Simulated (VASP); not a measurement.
# SnTe in VASP: single point with r2SCAN

Aim: the single point of SnTe with r2SCAN.

Program: VASP 6.6.1. These are calculated values, not measurements. Logs are shortened: lines on timing, memory, paths and dates and some standing lists are left out, and cuts for length are marked.

## (1) The cell of the first run

The cell holds a slab with vacuum, 20 atoms: a = 4.444 Å, b = 4.444 Å, c = 41.280 Å, α = 90.00°, β = 90.00°, γ = 90.00°.

## (2) Single point, r2SCAN

Input file POSCAR:

```
SnTe
1.0
    3.1422500000      3.1422500000      0.0000000000
   -3.1422500000      3.1422500000      0.0000000000
    0.0000000000      0.0000000000     41.2802450000
Te Sn
10 10
Direct
    0.4994850000      0.4998510000      0.1570800000
    0.5009670000      0.5004050000      0.3093190000
    0.5004870000      0.5007920000      0.4619340000
    0.5004330000      0.5012490000      0.6143300000
    0.5008670000      0.4998190000      0.7671150000
    0.0000640000      0.9999100000      0.2331400000
    0.0008930000      0.9999770000      0.3859140000
    0.0003970000      0.0009750000      0.5383190000
    0.0006170000      0.0004570000      0.6909190000
    0.0008620000      0.9991480000      0.8431910000
    0.0025870000      0.0021470000      0.1614690000
    0.0044610000      0.0010590000      0.3114330000
    0.0020090000      0.0021670000      0.4630830000
    0.0008810000      0.0023820000      0.6159600000
    0.0006990000      0.9990560000      0.7704670000
    0.5009120000      0.5002530000      0.2298250000
    0.5030620000      0.5006900000      0.3843220000
    0.5014120000      0.5025850000      0.5371520000
    0.5008460000      0.5019680000      0.6888240000
    0.4998690000      0.4976540000      0.8387960000
```

Input file INCAR.step1:

```
SYSTEM = SnTe
PREC = Accurate
ENCUT = 520
ISMEAR = -1
SIGMA = 0.05
LREAL = Auto
LASPH = .TRUE.
NELM = 60
NBANDS = 116
GGA = PE
ALGO = Normal
EDIFF = 1E-4
LWAVE = .TRUE.
LCHARG = .FALSE.
KPAR = 4
```

Input file INCAR.step2:

```
SYSTEM = SnTe
PREC = Accurate
ENCUT = 520
EDIFF = 1E-6
ISMEAR = -1
SIGMA = 0.05
LREAL = Auto
LASPH = .TRUE.
NELM = 60
ALGO = Normal
ISIF = 2
LWAVE = .FALSE.
LCHARG = .FALSE.
METAGGA = R2SCAN
LMIXTAU = .TRUE.
NBANDS = 116
ISTART = 1
KPAR = 4
```

Input file KPOINTS:

```
regular mesh
0
G
  4 4 1
  0 0 0
```

Potentials or basis: VASP PAW PBE potentials, release 64 (Te, Sn_d).

Run with:

```bash
$ cat potpaw_PBE.64/Te/POTCAR potpaw_PBE.64/Sn_d/POTCAR > POTCAR
$ cp INCAR.step1 INCAR
$ mpirun -np 4 vasp_std > vasp.out
$ cp INCAR.step2 INCAR
$ mpirun -np 4 vasp_std > vasp.out
```

OUTCAR:

```text
SYSTEM = SnTe
   PREC = Accurate
   ENCUT = 520
   EDIFF = 1E-6
   ISMEAR = -1
   LREAL = Auto
   LASPH = .TRUE.
   NELM = 60
   ISIF = 2
   METAGGA = R2SCAN
   ISTART = 1

 ion  position               nearest neighbor table
   1  0.499  0.500  0.157-  16 3.00  11 3.13  11 3.14  11 3.15  11 3.16
   2  0.501  0.500  0.309-  17 3.10  12 3.13  12 3.13  12 3.15  12 3.16  16 3.28
   3  0.500  0.501  0.462-  18 3.11  13 3.13  13 3.14  13 3.14  13 3.15  17 3.20
   4  0.500  0.501  0.614-  19 3.08  14 3.14  14 3.14  14 3.15  14 3.15  18 3.19
   5  0.501  0.500  0.767-  20 2.96  15 3.14  15 3.14  15 3.15  15 3.15  19 3.23
   6  0.000  1.000  0.233-  11 2.96  16 3.14  16 3.14  16 3.15  16 3.15  12 3.23
   7  0.001  1.000  0.386-  12 3.07  17 3.13  17 3.14  17 3.15  17 3.15  13 3.19
   8  0.000  0.001  0.538-  13 3.11  18 3.13  18 3.14  18 3.14  18 3.15  14 3.21
   9  0.001  0.000  0.691-  14 3.09  19 3.14  19 3.14  19 3.15  19 3.15  15 3.28
  10  0.001  0.999  0.843-  15 3.00  20 3.14  20 3.15  20 3.15  20 3.16
  11  0.003  0.002  0.161-   6 2.96   1 3.13   1 3.14   1 3.15   1 3.16
  12  0.004  0.001  0.311-   7 3.07   2 3.13   2 3.13   2 3.15   2 3.16   6 3.23
  13  0.002  0.002  0.463-   8 3.11   3 3.13   3 3.14   3 3.14   3 3.15   7 3.19
  14  0.001  0.002  0.616-   9 3.09   4 3.14   4 3.14   4 3.15   4 3.15   8 3.21
  15  0.001  0.999  0.770-  10 3.00   5 3.14   5 3.14   5 3.15   5 3.15   9 3.28
  16  0.501  0.500  0.230-   1 3.00   6 3.14   6 3.14   6 3.15   6 3.15   2 3.28
  17  0.503  0.501  0.384-   2 3.10   7 3.13   7 3.14   7 3.15   7 3.15   3 3.20
  18  0.501  0.503  0.537-   3 3.11   8 3.13   8 3.14   8 3.14   8 3.15   4 3.19
  19  0.501  0.502  0.689-   4 3.08   9 3.14   9 3.14   9 3.15   9 3.15   5 3.23
  20  0.500  0.498  0.839-   5 2.96  10 3.14  10 3.15  10 3.15  10 3.16

  LATTYP: Found a simple tetragonal cell.
 ALAT       =     4.4438125664
 C/A-ratio  =     9.2893758194

  Lattice vectors:

 A1 = (   3.1422500000,   3.1422500000,   0.0000000000)
 A2 = (  -3.1422500000,   3.1422500000,   0.0000000000)
 A3 = (   0.0000000000,   0.0000000000,  41.2802450000)

Analysis of symmetry for initial positions (statically):
=====================================================================
 Subroutine PRICEL returns:
 Original cell was already a primitive cell.

 Routine SETGRP: Setting up the symmetry group for a
 simple tetragonal supercell.

 Subroutine GETGRP returns: Found  1 space group operations
 (whereof  1 operations were pure point group operations)
 out of a pool of 16 trial point group operations.

The static configuration has the point symmetry C_1 .

Analysis of symmetry for dynamics (positions and initial velocities):
=====================================================================
 Subroutine PRICEL returns:
 Original cell was already a primitive cell.

 Routine SETGRP: Setting up the symmetry group for a
 simple tetragonal supercell.

 Subroutine GETGRP returns: Found  1 space group operations
 (whereof  1 operations were pure point group operations)
 out of a pool of 16 trial point group operations.

The dynamic configuration has the point symmetry C_1 .

 Subroutine INISYM returns: Found  1 space group operations
 (whereof  1 operations are pure point group operations),
 and found     1 'primitive' translations

----------------------------------------------------------------------------------------

                                     Primitive cell

  volume of cell :     815.1804

  direct lattice vectors                    reciprocal lattice vectors
     3.142250000  3.142250000  0.000000000     0.159121649  0.159121649  0.000000000
    -3.142250000  3.142250000  0.000000000    -0.159121649  0.159121649  0.000000000
     0.000000000  0.000000000 41.280245000     0.000000000  0.000000000  0.024224662

  length of vectors
     4.443812566  4.443812566 41.280245000     0.225031993  0.225031993  0.024224662

  position of ions in fractional coordinates (direct lattice)
     0.499485000  0.499851000  0.157080000
     0.500967000  0.500405000  0.309319000
     0.500487000  0.500792000  0.461934000
     0.500433000  0.501249000  0.614330000
     0.500867000  0.499819000  0.767115000
     0.000064000  0.999910000  0.233140000
[... 12 lines left out ...]
     0.500846000  0.501968000  0.688824000
     0.499869000  0.497654000  0.838796000

  ion indices of the primitive-cell ions
   primitive index   ion index
                 1           1
                 2           2
                 3           3
                 4           4
                 5           5
                 6           6
[... 12 lines left out ...]
                19          19
                20          20

----------------------------------------------------------------------------------------

 KPOINTS: regular mesh

Automatic generation of k-mesh.
 Grid dimensions read from file:
 generate k-points for:    4    4    1

 Generating k-lattice:

  Cartesian coordinates                     Fractional coordinates (reciprocal lattice)
     0.039780412  0.039780412  0.000000000     0.250000000  0.000000000  0.000000000
    -0.039780412  0.039780412  0.000000000     0.000000000  0.250000000  0.000000000
     0.000000000  0.000000000  0.024224662     0.000000000  0.000000000  1.000000000

  Length of vectors
     0.056257998  0.056257998  0.024224662

  Shift w.r.t. Gamma in fractional coordinates (k-lattice)
     0.000000000  0.000000000  0.000000000

 Subroutine IBZKPT returns following result:
 ===========================================

 Found     10 irreducible k-points:

 Following reciprocal coordinates:
            Coordinates               Weight
  0.000000  0.000000  0.000000      1.000000
  0.250000  0.000000  0.000000      2.000000
  0.000000  0.250000  0.000000      2.000000
  0.500000  0.000000  0.000000      1.000000
  0.000000  0.500000  0.000000      1.000000
  0.250000  0.250000  0.000000      2.000000
 -0.250000  0.250000  0.000000      2.000000
  0.500000  0.250000  0.000000      2.000000
 -0.250000  0.500000  0.000000      2.000000
  0.500000  0.500000  0.000000      1.000000
   k-points           NKPTS =     10   k-points in BZ     NKDIM =     10   number of bands    NBANDS=    116
   number of dos      NEDOS =    301   number of ions     NIONS =     20
   total plane-waves  NPLWV = 414720
   dimension x,y,z NGX =    36 NGY =   36 NGZ =  320
   dimension x,y,z NGXF=    72 NGYF=   72 NGZF=  640
   ions per type =              10  10
   NGX,Y,Z   is equivalent  to a cutoff of  13.47, 13.47, 12.89 a.u.
   NGXF,Y,Z  is equivalent  to a cutoff of  26.94, 26.94, 25.77 a.u.
 SYSTEM =  SnTe
   PREC   = accura    normal or accurate (medium, high low for compatibility)
   ISTART =      1    job   : 0-new  1-cont  2-samecut
   ICHARG =      0    charge: 1-file 2-atom 10-const
   ISPIN  =      1    spin polarized calculation?
   LNONCOLLINEAR =      F non collinear calculations
   LSORBIT =      F    spin-orbit coupling
   LASPH  =      T    aspherical Exc in radial PAW
   ENCUT  =  520.0 eV  38.22 Ry    6.18 a.u.   8.26  8.26 76.75*2*pi/ulx,y,z
   NELM   =     60;   NELMIN=  2; NELMDL=  0     # of ELM steps
   EDIFF  = 0.1E-05   stopping-criterion for ELM
   LREAL  =      T    real-space projection
   EDIFFG = 0.1E-04   stopping-criterion for IOM
   NSW    =      0    number of steps for IOM
   IBRION =     -1    ionic relax: 0-MD 1-quasi-New 2-CG
   NFREE  =      0    steps in history (QN), initial steepest desc. (CG)
   ISIF   =      2    stress and relaxation
   ISYM   =      2    0-nonsym 1-usesym 2-fastsym
   POTIM  = 0.5000    time-step for ionic-motion
   TEBEG  =    0.0;   TEEND  =   0.0 temperature during run
   PSTRESS=    0.0 pullay stress
   NELECT =     200.0000    total number of electrons
   NUPDOWN=      -1.0000    fix difference up-down
   EMIN   =  10.00;   EMAX   =-10.00  energy-range for DOS
   EFERMI =   0.00;   METHOD = LEGACY
   ISMEAR =    -1;   SIGMA  =   0.05  broadening in eV -4-tet -1-fermi 0-gaus
   EFERMI_NEDOS =   21; number of points for ismear=-14 and -15
   IALGO  =     38    algorithm
   IMIX   =      4    mixing-type and parameters
     AMIX     =   0.40;   BMIX     =  1.00
     AMIX_MAG =   1.60;   BMIX_MAG =  1.00
  volume/ion in A,a.u.               =      40.76       275.06
  Fermi-wavevector in a.u.,A,eV,Ry     =   1.024866  1.936715 14.290873  1.050350
  Thomas-Fermi vector in A             =   2.158675
   LORBIT       =      0    0 simple, 1 ext, 2 COOP (PROOUT), +10 PAW based schemes
   METAGGA = R2SCAN    functional components
   LHFCALC =     F    Hartree Fock is set to
   AEXX    =    0.0000 exact exchange contribution
   IVDW    =     0    specifies the selected vdW correction
   LEPSILON=     F    determine dielectric tensor
   LRPA    =     F    only Hartree local field effects (RPA)
 non-spin polarized calculation
  energy-cutoff  :      520.00
  volume of cell :      815.18
 maximum number of plane-waves:     22005
 NGX is ok and might be reduce to    36

 number of electron     199.9999957 magnetization

 Free energy of the ion-electron system (eV)
  ---------------------------------------------------
  ext. energy  EPLUGINS =         0.00000000
  ---------------------------------------------------
  free energy    TOTEN  =      -506.31210836 eV

  energy without entropy =     -506.30900750  energy(sigma->0) =     -506.31055793

 E-fermi :   4.4962     XC(G=0):  -7.9277

 val. band max:        4.2681013894   @ k =   0.5000   0.0000   0.0000
 cond. band min:       4.7510817065   @ k =   0.5000   0.0000   0.0000
 fundamental gap:      0.4829803172
 Fermi energy:         4.4962417984

 k-point     1 :       0.0000    0.0000    0.0000
  band No.  band energies     occupation
      1     -18.3280      2.00000
      2     -18.3254      2.00000
      3     -18.3206      2.00000
      4     -18.3127      2.00000
      5     -18.3104      2.00000
      6     -18.3100      2.00000
[... 104 lines left out ...]
    111       7.4636      0.00000
    112       7.9047      0.00000
[... 1033 lines left out ...]
    111       7.5893      0.00000
    112       7.5904      0.00000
 [bands above 112 left out]

------------------------ aborting loop because EDIFF is reached ----------------------------------------

  FORCE on cell =-STRESS in cart. coord.  units (eV):
  Direction    XX          YY          ZZ          XY          YZ          ZX
  --------------------------------------------------------------------------------------
  -------------------------------------------------------------------------------------
  Total        7.8955135      7.9371712      3.8617563      0.0013878     -0.0097127     -0.0233487
  in kB       15.5180531     15.5999281      7.5899989      0.0027276     -0.0190895     -0.0458901
  external PRESSURE =      12.9026600 kB  Pullay stress =       0.0000000 kB

 VOLUME and BASIS-vectors are now :
 -----------------------------------------------------------------------------
  energy-cutoff  :      520.00
  volume of cell :      815.18
      direct lattice vectors                 reciprocal lattice vectors
     3.142250000  3.142250000  0.000000000     0.159121649  0.159121649  0.000000000
    -3.142250000  3.142250000  0.000000000    -0.159121649  0.159121649  0.000000000
     0.000000000  0.000000000 41.280245000     0.000000000  0.000000000  0.024224662

 POSITION                                       TOTAL-FORCE (eV/Angst)
 -----------------------------------------------------------------------------------
     -0.00115      3.14016      6.48430        -0.002598     -0.005815     -0.010891
      0.00177      3.14656     12.76876        -0.003508     -0.011923      0.084500
     -0.00096      3.14627     19.06875        -0.002050     -0.005397      0.048842
     -0.00256      3.14754     25.35969         0.000655     -0.001078      0.067161
      0.00329      3.14441     31.66670         0.006131      0.003162      0.106836
     -3.14177      3.14217      9.62408        -0.004841     -0.007228     -0.105664
[... 12 lines left out ...]
     -0.00353      3.15109     28.43482        -0.002938     -0.003819     -0.039726
      0.00696      3.13447     34.62570        -0.003132      0.002673      0.037343
 -----------------------------------------------------------------------------------
    total drift:                                0.026846     -0.018135      0.005456

  FREE ENERGIE OF THE ION-ELECTRON SYSTEM (eV)
  ---------------------------------------------------
  free  energy   TOTEN  =      -506.3121083566 eV

  energy  without entropy=     -506.3090075007  energy(sigma->0) =     -506.31055793
```

Wall time 45 min (4 MPI ranks of Intel Xeon Platinum 8488C (Sapphire Rapids), shared host); peak memory 1.4 GiB.

What came out:

```
Free energy            : -506.3121 eV
Largest force          : 0.107 eV/Å
Band gap on the k mesh : 0.48 eV
```

Forces on the atoms (eV/Å):
```
Te  -0.003 -0.006 -0.011
Te  -0.004 -0.012  0.085
Te  -0.002 -0.005  0.049
Te   0.001 -0.001  0.067
Te   0.006  0.003  0.107
Te  -0.005 -0.007 -0.106
Te   0.000  0.002 -0.062
Te  -0.001 -0.005 -0.055
Te  -0.003 -0.003 -0.080
Te  -0.005  0.004  0.011
Sn   0.001  0.004 -0.045
Sn   0.005  0.003  0.028
Sn   0.000 -0.001  0.019
Sn   0.004  0.003  0.031
Sn   0.001 -0.002  0.072
Sn   0.006  0.013 -0.054
Sn   0.000  0.006 -0.026
Sn   0.005  0.005 -0.027
Sn  -0.003 -0.004 -0.040
Sn  -0.003  0.003  0.037
```

Caveat: there is no dipole correction, which matters where the two faces differ; semilocal functionals underestimate gaps, and a narrow one can read as zero; the PAW data sets were made with another functional, which shifts forces and pressure a little; spin-orbit coupling is left out, which moves the levels of the heavy elements.
